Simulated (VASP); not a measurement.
# Cu in VASP: single point with PBE

Aim: the single point of Cu with PBE.

All numbers are computed with VASP 6.6.1; they aren't measurements. Logs are shortened: lines on timing, memory, paths and dates and some standing lists are left out, and cuts for length are marked.

## (1) The cell of the first run

The cell holds a slab with vacuum, 6 atoms: a = 2.567 Å, b = 2.567 Å, c = 25.074 Å, α = 90.00°, β = 90.00°, γ = 90.00°.

## (2) Single point, PBE

POSCAR reads:

```
Cu
1.0
    2.5665139635      0.0000000000      0.0000000000
    0.0000000000      2.5665139635      0.0000000000
    0.0000000000      0.0000000000     25.0740000000
Cu
6
Direct
    0.2500000000      0.2500000000      0.3190556525
    0.7500000000      0.7500000000      0.3914333915
    0.2500000000      0.2500000000      0.4638111305
    0.7500000000      0.7500000000      0.5361888695
    0.2500000000      0.2500000000      0.6085666085
    0.7500000000      0.7500000000      0.6809443475
```

INCAR.step1 reads:

```
PREC = Accurate ; ENCUT = 520
EDIFF = 1E-6 ; ISMEAR = -1
SIGMA = 0.1 ; LREAL = False
LASPH = True ; NELM = 80
ALGO = Normal ; ISIF = 2
LWAVE = False ; LCHARG = True
LMAXMIX = 4 ; LDIPOL = True
IDIPOL = 3 ; DIPOL = 0.5 0.5 0.500
GGA = PE ; NBANDS = 42
```

KPOINTS.step1 reads:

```
Automatic mesh
0
Gamma
  14 14 1
```

INCAR.step2 reads:

```
PREC = Accurate ; ENCUT = 520
EDIFF = 1E-6 ; ISMEAR = -5
SIGMA = 0.1 ; LREAL = False
LASPH = True ; NELM = 80
ALGO = Normal ; ISIF = 2
LWAVE = False ; LCHARG = False
LMAXMIX = 4 ; LDIPOL = True
IDIPOL = 3 ; DIPOL = 0.5 0.5 0.500
GGA = PE ; LORBIT = 10
NEDOS = 1001 ; ICHARG = 11
```

KPOINTS.step2 reads:

```
Automatic mesh
0
Gamma
  21 21 1
```

Potentials or basis: VASP PAW PBE potentials, release 64 (Cu).

Run with:

```bash
$ cat potpaw_PBE.64/Cu/POTCAR > POTCAR
$ cp INCAR.step1 INCAR
$ cp KPOINTS.step1 KPOINTS
$ mpirun -np 1 vasp_std > vasp.out
$ cp INCAR.step2 INCAR
$ cp KPOINTS.step2 KPOINTS
$ mpirun -np 1 vasp_std > vasp.out
```

OUTCAR:

```text
PREC = Accurate
   ENCUT = 520
   EDIFF = 1E-6
   ISMEAR = -5
   LREAL = False
   LASPH = True
   NELM = 80
   ISIF = 2
   GGA = PE
   LORBIT = 10
   ICHARG = 11

 ion  position               nearest neighbor table
   1  0.250  0.250  0.319-   2 2.57   2 2.57   2 2.57   2 2.57
   2  0.750  0.750  0.391-   3 2.57   3 2.57   3 2.57   3 2.57   1 2.57   1 2.57   1 2.57   1 2.57

   3  0.250  0.250  0.464-   2 2.57   2 2.57   2 2.57   2 2.57   4 2.57   4 2.57   4 2.57   4 2.57

   4  0.750  0.750  0.536-   5 2.57   5 2.57   5 2.57   5 2.57   3 2.57   3 2.57   3 2.57   3 2.57

   5  0.250  0.250  0.609-   4 2.57   4 2.57   4 2.57   4 2.57   6 2.57   6 2.57   6 2.57   6 2.57

   6  0.750  0.750  0.681-   5 2.57   5 2.57   5 2.57   5 2.57

  LATTYP: Found a simple tetragonal cell.
 ALAT       =     2.5665139635
 C/A-ratio  =     9.7696721532

  Lattice vectors:

 A1 = (   2.5665139635,   0.0000000000,   0.0000000000)
 A2 = (   0.0000000000,   2.5665139635,   0.0000000000)
 A3 = (   0.0000000000,   0.0000000000,  25.0740000000)

Analysis of symmetry for initial positions (statically):
=====================================================================
 Subroutine PRICEL returns:
 Original cell was already a primitive cell.

 Routine SETGRP: Setting up the symmetry group for a
 simple tetragonal supercell.

 Subroutine GETGRP returns: Found 16 space group operations
 (whereof  4 operations were pure point group operations)
 out of a pool of 16 trial point group operations.

The static configuration has the point symmetry C_2h.
 The point group associated with its full space group is D_4h.

Analysis of symmetry for dynamics (positions and initial velocities):
=====================================================================
 Subroutine PRICEL returns:
 Original cell was already a primitive cell.

 Routine SETGRP: Setting up the symmetry group for a
 simple tetragonal supercell.

 Subroutine GETGRP returns: Found 16 space group operations
 (whereof  4 operations were pure point group operations)
 out of a pool of 16 trial point group operations.

The dynamic configuration has the point symmetry C_2h.
 The point group associated with its full space group is D_4h.

 Subroutine INISYM returns: Found 16 space group operations
 (whereof  4 operations are pure point group operations),
 and found     1 'primitive' translations

----------------------------------------------------------------------------------------

                                     Primitive cell

  volume of cell :     165.1623

  direct lattice vectors                    reciprocal lattice vectors
     2.566513963  0.000000000  0.000000000     0.389633571  0.000000000  0.000000000
     0.000000000  2.566513963  0.000000000     0.000000000  0.389633571  0.000000000
     0.000000000  0.000000000 25.074000000     0.000000000  0.000000000  0.039881949

  length of vectors
     2.566513963  2.566513963 25.074000000     0.389633571  0.389633571  0.039881949

  position of ions in fractional coordinates (direct lattice)
     0.250000000  0.250000000  0.319055652
     0.750000000  0.750000000  0.391433392
     0.250000000  0.250000000  0.463811130
     0.750000000  0.750000000  0.536188870
     0.250000000  0.250000000  0.608566608
     0.750000000  0.750000000  0.680944348

  ion indices of the primitive-cell ions
   primitive index   ion index
                 1           1
                 2           2
                 3           3
                 4           4
                 5           5
                 6           6

----------------------------------------------------------------------------------------

 KPOINTS: Automatic mesh

Automatic generation of k-mesh.
 Grid dimensions read from file:
 generate k-points for:   21   21    1

 Generating k-lattice:

  Cartesian coordinates                     Fractional coordinates (reciprocal lattice)
     0.018553980  0.000000000  0.000000000     0.047619048  0.000000000  0.000000000
     0.000000000  0.018553980  0.000000000     0.000000000  0.047619048  0.000000000
     0.000000000  0.000000000  0.039881949     0.000000000  0.000000000  1.000000000

  Length of vectors
     0.018553980  0.018553980  0.039881949

  Shift w.r.t. Gamma in fractional coordinates (k-lattice)
     0.000000000  0.000000000  0.000000000

 TETIRR: Found    639 inequivalent tetrahedra from     2646

 Subroutine IBZKPT returns following result:
 ===========================================

 Found     66 irreducible k-points:

 Following reciprocal coordinates:
            Coordinates               Weight
  0.000000  0.000000  0.000000      1.000000
  0.047619  0.000000  0.000000      4.000000
  0.095238  0.000000  0.000000      4.000000
  0.142857  0.000000  0.000000      4.000000
  0.190476  0.000000  0.000000      4.000000
  0.238095  0.000000  0.000000      4.000000
[... 16 lines left out ...]
  0.142857  0.095238  0.000000      8.000000
  0.190476  0.095238  0.000000      8.000000
 [... further k-points ...]
   k-points           NKPTS =     66   k-points in BZ     NKDIM =     66   number of bands    NBANDS=     39
   number of dos      NEDOS =   1001   number of ions     NIONS =      6
   total plane-waves  NPLWV =  76800
   dimension x,y,z NGX =    20 NGY =   20 NGZ =  192
   dimension x,y,z NGXF=    40 NGYF=   40 NGZF=  384
   ions per type =               6
   NGX,Y,Z   is equivalent  to a cutoff of  12.95, 12.95, 12.73 a.u.
   NGXF,Y,Z  is equivalent  to a cutoff of  25.91, 25.91, 25.46 a.u.
 SYSTEM =  unknown system
   PREC   = accura    normal or accurate (medium, high low for compatibility)
   ISTART =      0    job   : 0-new  1-cont  2-samecut
   ICHARG =     11    charge: 1-file 2-atom 10-const
   ISPIN  =      1    spin polarized calculation?
   LNONCOLLINEAR =      F non collinear calculations
   LSORBIT =      F    spin-orbit coupling
   LASPH  =      T    aspherical Exc in radial PAW
   ENCUT  =  520.0 eV  38.22 Ry    6.18 a.u.   4.77  4.77 46.62*2*pi/ulx,y,z
   NELM   =     80;   NELMIN=  2; NELMDL=  0     # of ELM steps
   EDIFF  = 0.1E-05   stopping-criterion for ELM
   LREAL  =      F    real-space projection
   EDIFFG = 0.1E-04   stopping-criterion for IOM
   NSW    =      0    number of steps for IOM
   IBRION =     -1    ionic relax: 0-MD 1-quasi-New 2-CG
   NFREE  =      0    steps in history (QN), initial steepest desc. (CG)
   ISIF   =      2    stress and relaxation
   ISYM   =      2    0-nonsym 1-usesym 2-fastsym
   POTIM  = 0.5000    time-step for ionic-motion
   TEBEG  =    0.0;   TEEND  =   0.0 temperature during run
   PSTRESS=    0.0 pullay stress
   NELECT =      66.0000    total number of electrons
   NUPDOWN=      -1.0000    fix difference up-down
   EMIN   =  10.00;   EMAX   =-10.00  energy-range for DOS
   EFERMI =   0.00;   METHOD = LEGACY
   ISMEAR =    -5;   SIGMA  =   0.10  broadening in eV -4-tet -1-fermi 0-gaus
   EFERMI_NEDOS =   21; number of points for ismear=-14 and -15
   IALGO  =     38    algorithm
   IMIX   =      4    mixing-type and parameters
     AMIX     =   0.40;   BMIX     =  1.00
     AMIX_MAG =   1.60;   BMIX_MAG =  1.00
  volume/ion in A,a.u.               =      27.53       185.76
  Fermi-wavevector in a.u.,A,eV,Ry     =   1.205829  2.278687 19.783203  1.454024
  Thomas-Fermi vector in A             =   2.341514
   LORBIT       =     10    0 simple, 1 ext, 2 COOP (PROOUT), +10 PAW based schemes
   GGA     = PE    functional components
   LHFCALC =     F    Hartree Fock is set to
   AEXX    =    0.0000 exact exchange contribution
   IVDW    =     0    specifies the selected vdW correction
   LEPSILON=     F    determine dielectric tensor
   LRPA    =     F    only Hartree local field effects (RPA)
 non-spin polarized calculation
 Fermi weights with tetrahedron method with Bloechl corrections
  energy-cutoff  :      520.00
  volume of cell :      165.16
 maximum number of plane-waves:      4479
 NGX is ok and might be reduce to    20

 number of electron      65.9999891 magnetization

 dipolmoment           0.000000      0.000000      0.000000 electrons x Angstroem

 Free energy of the ion-electron system (eV)
  ---------------------------------------------------
  ext. energy  EPLUGINS =         0.00000000
  ---------------------------------------------------
  free energy    TOTEN  =       -21.17613565 eV

  energy without entropy =      -21.17613565  energy(sigma->0) =      -21.17613565

 E-fermi :   0.7202     XC(G=0):  -6.2602

 val. band max:        0.7409759049   @ k =   0.4286   0.0476   0.0000
 cond. band min:       0.7172330470   @ k =   0.1905   0.0952   0.0000
 fundamental gap:     -0.0237428580
 Fermi energy:         0.7202419982

 k-point     1 :       0.0000    0.0000    0.0000
  band No.  band energies     occupation
      1      -8.2386      2.00000
      2      -7.3989      2.00000
      3      -6.1219      2.00000
      4      -4.7501      2.00000
      5      -4.0031      2.00000
      6      -3.9892      2.00000
[... 31 lines left out ...]
     38       5.0195      0.00000
     39       5.1699      0.00000

 k-point     2 :       0.0476    0.0000    0.0000
  band No.  band energies     occupation
      1      -8.1845      2.00000
      2      -7.3467      2.00000
      3      -6.0735      2.00000
      4      -4.7084      2.00000
      5      -3.9692      2.00000
      6      -3.9612      2.00000
[... 913 lines left out ...]
     38       5.7135      0.00000
     39       5.8195      0.00000

 k-point    24 :       0.1905    0.0952    0.0000
  band No.  band energies     occupation
      1      -7.1846      2.00000
      2      -6.3926      2.00000
      3      -5.2204      2.00000
      4      -4.0406      2.00000
      5      -3.5115      2.00000
      6      -3.4430      2.00000
[... 31 lines left out ...]
     38       6.0869      0.00000
     39       6.1655      0.00000

 [... further k-points ...]

------------------------ aborting loop because EDIFF is reached ----------------------------------------

 vacuum level on the upper side and lower side of the slab       (xc-potential included)        -0.147        -0.147

  FORCE on cell =-STRESS in cart. coord.  units (eV):
  Direction    XX          YY          ZZ          XY          YZ          ZX
  --------------------------------------------------------------------------------------
  -------------------------------------------------------------------------------------
  Total       -1.2444598     -1.2444598     -0.3780096      0.0000000      0.0000000     -0.0000000
  in kB      -12.0720375    -12.0720375     -3.6669291      0.0000000      0.0000000     -0.0000000
  external PRESSURE =      -9.2703347 kB  Pullay stress =       0.0000000 kB

 VOLUME and BASIS-vectors are now :
 -----------------------------------------------------------------------------
  energy-cutoff  :      520.00
  volume of cell :      165.16
      direct lattice vectors                 reciprocal lattice vectors
     2.566513963  0.000000000  0.000000000     0.389633571  0.000000000  0.000000000
     0.000000000  2.566513963  0.000000000     0.000000000  0.389633571  0.000000000
     0.000000000  0.000000000 25.074000000     0.000000000  0.000000000  0.039881949

 POSITION                                       TOTAL-FORCE (eV/Angst)
 -----------------------------------------------------------------------------------
      0.64163      0.64163      8.00000        -0.000000     -0.000000      0.176510
      1.92489      1.92489      9.81480        -0.000000     -0.000000     -0.213649
      0.64163      0.64163     11.62960        -0.000000      0.000000     -0.007284
      1.92489      1.92489     13.44440         0.000000     -0.000000      0.007284
      0.64163      0.64163     15.25920         0.000000      0.000000      0.213649
      1.92489      1.92489     17.07400         0.000000      0.000000     -0.176510
 -----------------------------------------------------------------------------------
    total drift:                                0.000000      0.000000      0.000000

  FREE ENERGIE OF THE ION-ELECTRON SYSTEM (eV)
  ---------------------------------------------------
  free  energy   TOTEN  =       -21.1761356537 eV

  energy  without entropy=      -21.1761356537  energy(sigma->0) =      -21.17613565

 vacuum level on the upper side and lower side of the slab         5.081         5.081

 total charge

# of ion       s       p       d       tot
------------------------------------------
    1        0.438   0.252   9.210   9.900
    2        0.439   0.368   9.175   9.982
    3        0.441   0.376   9.169   9.986
    4        0.441   0.376   9.169   9.986
    5        0.439   0.368   9.175   9.982
    6        0.438   0.252   9.210   9.900
--------------------------------------------------
tot          2.636   1.992  55.108  59.736
```

Run time: 6.1 min. Hardware: 1 thread of Intel Xeon 6975P-C (Granite Rapids), shared host; peak memory 0.44 GiB.

Results:

```yaml
Valence_electrons_inside_the_program's_atomic_spheres: Cu 9.90, 9.98, 9.99 (each value once)
```

Levels at points of the mesh, in eV from the Fermi level:
| k point | band 31 | band 32 | band 33 | band 34 | band 35 | band 36 | band 37 | band 38 |
| --- | --- | --- | --- | --- | --- | --- | --- | --- |
| (0.00, 0.00, 0.00) | -1.47 | -1.47 | -1.47 | -1.47 | -1.45 | 0.18 | 1.24 | 4.30 |
